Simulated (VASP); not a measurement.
# CsI in VASP: notebook

Aim: see how the results for CsI move with the level of theory and the settings. Levels: PBE, r2SCAN. Tasks: single point.

All numbers are computed with VASP 6.6.1; they aren't measurements. Logs are shortened: lines on timing, memory, paths and dates and some standing lists are left out, and cuts for length are marked.

## Step 1: The cell of the first run

It takes space group Fm-3m (No. 225, cubic). Conventional cell: a = 7.398 Å, b = 7.398 Å, c = 7.398 Å, α = 90.00°, β = 90.00°, γ = 90.00°. Within 4.9 Å of Cs (site symmetry m-3m) lie 6 I at 3.70 Å. I (site symmetry m-3m) has 6 Cs at 3.70 Å within 4.9 Å.

## Step 2: Single point, PBE

INCAR reads:

```
PREC = Accurate
ENCUT = 500
EDIFF = 1E-6
ISMEAR = 0
SIGMA = 0.05
LREAL = F
LASPH = T
NELM = 120
ALGO = Normal
ISIF = 2
LWAVE = F
LCHARG = F
GGA = PE
NBANDS = 15
GGA_COMPAT = F
```

KPOINTS reads:

```
Automatic mesh
0
Gamma
  6 6 6
```

POSCAR reads:

```
CsI
1.0
    0.0000000000      3.6991594336      3.6991594336
    3.6991594336      0.0000000000      3.6991594336
    3.6991594336      3.6991594336      0.0000000000
Cs I
1 1
Direct
    0.0000000000      0.0000000000      0.0000000000
    0.5000000000      0.5000000000      0.5000000000
```

Potentials or basis: VASP PAW PBE potentials, release 64 (Cs_sv, I).

Started as:

```sh
$ cat potpaw_PBE.64/Cs_sv/POTCAR potpaw_PBE.64/I/POTCAR > POTCAR
$ mpirun -np 1 vasp_std > vasp.out
```

OUTCAR:

```text
PREC = Accurate
   ENCUT = 500
   EDIFF = 1E-6
   ISMEAR = 0
   LREAL = F
   LASPH = T
   NELM = 120
   ISIF = 2
   GGA = PE

 ion  position               nearest neighbor table
   1  0.000  0.000  0.000-
   2  0.500  0.500  0.500-

  LATTYP: Found a face centered cubic cell.
 ALAT       =     7.3983188672

  Lattice vectors:

 A1 = (   0.0000000000,   3.6991594336,   3.6991594336)
 A2 = (   3.6991594336,   0.0000000000,   3.6991594336)
 A3 = (   3.6991594336,   3.6991594336,   0.0000000000)

Analysis of symmetry for initial positions (statically):
=====================================================================
 Subroutine PRICEL returns:
 Original cell was already a primitive cell.

 Routine SETGRP: Setting up the symmetry group for a
 face centered cubic supercell.

 Subroutine GETGRP returns: Found 48 space group operations
 (whereof 48 operations were pure point group operations)
 out of a pool of 48 trial point group operations.

The static configuration has the point symmetry O_h .

Analysis of symmetry for dynamics (positions and initial velocities):
=====================================================================
 Subroutine PRICEL returns:
 Original cell was already a primitive cell.

 Routine SETGRP: Setting up the symmetry group for a
 face centered cubic supercell.

 Subroutine GETGRP returns: Found 48 space group operations
 (whereof 48 operations were pure point group operations)
 out of a pool of 48 trial point group operations.

The dynamic configuration has the point symmetry O_h .

 Subroutine INISYM returns: Found 48 space group operations
 (whereof 48 operations are pure point group operations),
 and found     1 'primitive' translations

----------------------------------------------------------------------------------------

                                     Primitive cell

  volume of cell :     101.2370

  direct lattice vectors                    reciprocal lattice vectors
     0.000000000  3.699159434  3.699159434    -0.135165842  0.135165842  0.135165842
     3.699159434  0.000000000  3.699159434     0.135165842 -0.135165842  0.135165842
     3.699159434  3.699159434  0.000000000     0.135165842  0.135165842 -0.135165842

  length of vectors
     5.231401440  5.231401440  5.231401440     0.234114106  0.234114106  0.234114106

  position of ions in fractional coordinates (direct lattice)
     0.000000000  0.000000000  0.000000000
     0.500000000  0.500000000  0.500000000

  ion indices of the primitive-cell ions
   primitive index   ion index
                 1           1
                 2           2

----------------------------------------------------------------------------------------

 KPOINTS: Automatic mesh

Automatic generation of k-mesh.
 Grid dimensions read from file:
 generate k-points for:    6    6    6

 Generating k-lattice:

  Cartesian coordinates                     Fractional coordinates (reciprocal lattice)
    -0.022527640  0.022527640  0.022527640     0.166666667  0.000000000  0.000000000
     0.022527640 -0.022527640  0.022527640     0.000000000  0.166666667  0.000000000
     0.022527640  0.022527640 -0.022527640     0.000000000  0.000000000  0.166666667

  Length of vectors
     0.039019018  0.039019018  0.039019018

  Shift w.r.t. Gamma in fractional coordinates (k-lattice)
     0.000000000  0.000000000  0.000000000

 Subroutine IBZKPT returns following result:
 ===========================================

 Found     16 irreducible k-points:

 Following reciprocal coordinates:
            Coordinates               Weight
  0.000000  0.000000  0.000000      1.000000
  0.166667  0.000000  0.000000      8.000000
  0.333333  0.000000  0.000000      8.000000
  0.500000  0.000000  0.000000      4.000000
  0.166667  0.166667  0.000000      6.000000
  0.333333  0.166667  0.000000     24.000000
[... 8 lines left out ...]
 -0.333333  0.333333  0.166667     24.000000
 -0.333333  0.500000  0.166667     12.000000
   k-points           NKPTS =     16   k-points in BZ     NKDIM =     16   number of bands    NBANDS=     15
   number of dos      NEDOS =    301   number of ions     NIONS =      2
   total plane-waves  NPLWV =  64000
   dimension x,y,z NGX =    40 NGY =   40 NGZ =   40
   dimension x,y,z NGXF=    80 NGYF=   80 NGZF=   80
   ions per type =               1   1
   NGX,Y,Z   is equivalent  to a cutoff of  12.71, 12.71, 12.71 a.u.
   NGXF,Y,Z  is equivalent  to a cutoff of  25.42, 25.42, 25.42 a.u.
 SYSTEM =  unknown system
   PREC   = accura    normal or accurate (medium, high low for compatibility)
   ISTART =      0    job   : 0-new  1-cont  2-samecut
   ICHARG =      2    charge: 1-file 2-atom 10-const
   ISPIN  =      1    spin polarized calculation?
   LNONCOLLINEAR =      F non collinear calculations
   LSORBIT =      F    spin-orbit coupling
   LASPH  =      T    aspherical Exc in radial PAW
   ENCUT  =  500.0 eV  36.75 Ry    6.06 a.u.   9.54  9.54  9.54*2*pi/ulx,y,z
   NELM   =    120;   NELMIN=  2; NELMDL= -5     # of ELM steps
   EDIFF  = 0.1E-05   stopping-criterion for ELM
   LREAL  =      F    real-space projection
   EDIFFG = 0.1E-04   stopping-criterion for IOM
   NSW    =      0    number of steps for IOM
   IBRION =     -1    ionic relax: 0-MD 1-quasi-New 2-CG
   NFREE  =      0    steps in history (QN), initial steepest desc. (CG)
   ISIF   =      2    stress and relaxation
   ISYM   =      2    0-nonsym 1-usesym 2-fastsym
   POTIM  = 0.5000    time-step for ionic-motion
   TEBEG  =    0.0;   TEEND  =   0.0 temperature during run
   PSTRESS=    0.0 pullay stress
   NELECT =      16.0000    total number of electrons
   NUPDOWN=      -1.0000    fix difference up-down
   EMIN   =  10.00;   EMAX   =-10.00  energy-range for DOS
   EFERMI =   0.00;   METHOD = LEGACY
   ISMEAR =     0;   SIGMA  =   0.05  broadening in eV -4-tet -1-fermi 0-gaus
   EFERMI_NEDOS =   21; number of points for ismear=-14 and -15
   IALGO  =     38    algorithm
   IMIX   =      4    mixing-type and parameters
     AMIX     =   0.40;   BMIX     =  1.00
     AMIX_MAG =   1.60;   BMIX_MAG =  1.00
  volume/ion in A,a.u.               =      50.62       341.59
  Fermi-wavevector in a.u.,A,eV,Ry     =   0.885119  1.672633 10.659295  0.783436
  Thomas-Fermi vector in A             =   2.006110
   LORBIT       =      0    0 simple, 1 ext, 2 COOP (PROOUT), +10 PAW based schemes
   GGA     = PE    functional components
   LHFCALC =     F    Hartree Fock is set to
   AEXX    =    0.0000 exact exchange contribution
   IVDW    =     0    specifies the selected vdW correction
   LEPSILON=     F    determine dielectric tensor
   LRPA    =     F    only Hartree local field effects (RPA)
 non-spin polarized calculation
 Gauss-broadening in eV      SIGMA  =   0.05
  energy-cutoff  :      500.00
  volume of cell :      101.24
 maximum number of plane-waves:      2637
 NGX is ok and might be reduce to    40
   NGX = 19   NGY = 19   NGZ = 19

 number of electron      15.9999998 magnetization

 Free energy of the ion-electron system (eV)
  ---------------------------------------------------
  ext. energy  EPLUGINS =         0.00000000
  ---------------------------------------------------
  free energy    TOTEN  =        -5.38121685 eV

  energy without entropy =       -5.38121685  energy(sigma->0) =       -5.38121685

 E-fermi :   0.3184     XC(G=0):  -7.3686

 val. band max:        0.0473577345   @ k =   0.0000   0.0000   0.0000
 cond. band min:       4.2919142637   @ k =   0.5000   0.5000   0.0000
 fundamental gap:      4.2445565292
 Fermi energy:         0.3184057576

 k-point     1 :       0.0000    0.0000    0.0000
  band No.  band energies     occupation
      1     -19.6350      2.00000
      2     -10.3006      2.00000
      3      -6.4570      2.00000
      4      -6.4570      2.00000
      5      -6.4570      2.00000
      6       0.0474      2.00000
      7       0.0474      2.00000
      8       0.0474      2.00000
      9       4.3050      0.00000
     10       5.6602      0.00000
     11       5.6602      0.00000
     12       5.6602      0.00000
     13       6.3186      0.00000
     14       6.3186      0.00000
     15       9.0199      0.00000

 k-point     2 :       0.1667    0.0000    0.0000
  band No.  band energies     occupation
      1     -19.6303      2.00000
      2     -10.3247      2.00000
      3      -6.4569      2.00000
      4      -6.4569      2.00000
      5      -6.4295      2.00000
      6      -0.2722      2.00000
      7      -0.0923      2.00000
      8      -0.0923      2.00000
      9       4.9253      0.00000
     10       5.6655      0.00000
     11       5.9620      0.00000
     12       5.9620      0.00000
     13       6.7982      0.00000
     14       6.7982      0.00000
     15       9.8612      0.00000

 k-point     3 :       0.3333    0.0000    0.0000
  band No.  band energies     occupation
      1     -19.6210      2.00000
      2     -10.3719      2.00000
      3      -6.4567      2.00000
      4      -6.4567      2.00000
      5      -6.3747      2.00000
      6      -0.7777      2.00000
      7      -0.3424      2.00000
      8      -0.3424      2.00000
      9       5.7369      0.00000
     10       6.3934      0.00000
     11       6.8105      0.00000
     12       6.8105      0.00000
     13       7.9981      0.00000
     14       7.9981      0.00000
     15       9.9946      0.00000
[... 199 lines left out ...]
 k-point    15 :      -0.3333    0.3333    0.1667
  band No.  band energies     occupation
      1     -19.6124      2.00000
      2     -10.3285      2.00000
      3      -6.6203      2.00000
      4      -6.6040      2.00000
      5      -6.4073      2.00000
      6      -0.6299      2.00000
      7      -0.2706      2.00000
      8      -0.2326      2.00000
      9       5.8762      0.00000
     10       5.9894      0.00000
     11       7.4972      0.00000
     12       7.5053      0.00000
     13       8.3793      0.00000
     14       9.3620      0.00000
     15       9.5633      0.00000

 k-point    16 :      -0.3333    0.5000    0.1667
  band No.  band energies     occupation
      1     -19.6112      2.00000
      2     -10.2950      2.00000
      3      -6.7170      2.00000
      4      -6.6255      2.00000
      5      -6.4516      2.00000
      6      -0.4261      2.00000
      7      -0.1941      2.00000
      8      -0.1075      2.00000
      9       4.9977      0.00000
     10       6.7585      0.00000
     11       6.9530      0.00000
     12       7.5593      0.00000
     13       8.3489      0.00000
     14       8.8973      0.00000
     15       9.9043      0.00000

------------------------ aborting loop because EDIFF is reached ----------------------------------------

  FORCE on cell =-STRESS in cart. coord.  units (eV):
  Direction    XX          YY          ZZ          XY          YZ          ZX
  --------------------------------------------------------------------------------------
  -------------------------------------------------------------------------------------
  Total        1.5178368      1.5178368      1.5178368      0.0000000      0.0000000      0.0000000
  in kB       24.0212998     24.0212998     24.0212998      0.0000000      0.0000000      0.0000000
  external PRESSURE =      24.0212998 kB  Pullay stress =       0.0000000 kB

 VOLUME and BASIS-vectors are now :
 -----------------------------------------------------------------------------
  energy-cutoff  :      500.00
  volume of cell :      101.24
      direct lattice vectors                 reciprocal lattice vectors
     0.000000000  3.699159434  3.699159434    -0.135165842  0.135165842  0.135165842
     3.699159434  0.000000000  3.699159434     0.135165842 -0.135165842  0.135165842
     3.699159434  3.699159434  0.000000000     0.135165842  0.135165842 -0.135165842

 POSITION                                       TOTAL-FORCE (eV/Angst)
 -----------------------------------------------------------------------------------
      0.00000      0.00000      0.00000        -0.000000     -0.000000      0.000000
      3.69916      3.69916      3.69916         0.000000      0.000000     -0.000000
 -----------------------------------------------------------------------------------
    total drift:                                0.000000     -0.000000     -0.000000

  FREE ENERGIE OF THE ION-ELECTRON SYSTEM (eV)
  ---------------------------------------------------
  free  energy   TOTEN  =        -5.3812168490 eV

  energy  without entropy=       -5.3812168490  energy(sigma->0) =       -5.38121685
```

Run time: 17 s. Hardware: 1 thread of Intel Xeon 8259CL, shared host; peak memory 0.24 GiB.

What came out:

```yaml
Free_energy: -5.3812 eV
Pressure: 2.4 GPa
Band_gap_on_the_k_mesh: 4.24 eV (least direct gap 4.26 eV)
```

Caveat: spin-orbit coupling is left out, which moves the levels of the heavy elements. A k mesh can miss the band edges.

(Part 1 of 2 ends here.)
